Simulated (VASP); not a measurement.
Here is a VASP 6.6.1 calculation.

The input INCAR:

```
SYSTEM = BP
  PREC = Accurate
  ENCUT = 500
  EDIFF = 1E-8
  ISMEAR = 0
  SIGMA = 0.01
  LREAL = .FALSE.
  LASPH = .TRUE.
  NELM = 120
  ALGO = Normal
  ISIF = 2
  LWAVE = .FALSE.
  LCHARG = .FALSE.
  GGA = CA
  IBRION = 8
  NSW = 1
  LEPSILON = .TRUE.
  GGA_COMPAT = .FALSE.
```

KPOINTS

```
Automatic mesh
0
G
  10 10 10
  0 0 0
```

File POSCAR:

```
BP
1.0
    0.0000000000      2.2675000000      2.2675000000
    2.2675000000      0.0000000000      2.2675000000
    2.2675000000      2.2675000000      0.0000000000
B P
1 1
Direct
    0.0000000000      0.0000000000      0.0000000000
    0.2500000000      0.2500000000      0.2500000000
```

Potentials or basis: VASP PAW LDA potentials, release 64 (B, P).

Launch:

```bash
$ cat potpaw_LDA.64/B/POTCAR potpaw_LDA.64/P/POTCAR > POTCAR
$ mpirun -np 1 vasp_std > vasp.out
```

Question: Estimate the electronic dielectric tensor (diagonal).

Answer: 9.29.

Question: Estimate the Born charges (mean of the diagonal).

Answer: B -0.53; P +0.53 e.

Question: Estimate the highest phonon frequency at Γ, LO-TO splitting left out.

Answer: 795 cm⁻¹.

Born effective charge tensors (e):
atom 1, B
```
-0.53  0.00  0.00
 0.00 -0.53  0.00
 0.00  0.00 -0.53
```
atom 2, P
```
0.53 0.00 0.00
0.00 0.53 0.00
0.00 0.00 0.53
```

Caveat: the cell stands under pressure or tension, which shifts response properties.

The LDA phonon run behind this took 2.5 min on one MPI rank of Intel Xeon 8481C. The host was shared with other jobs.
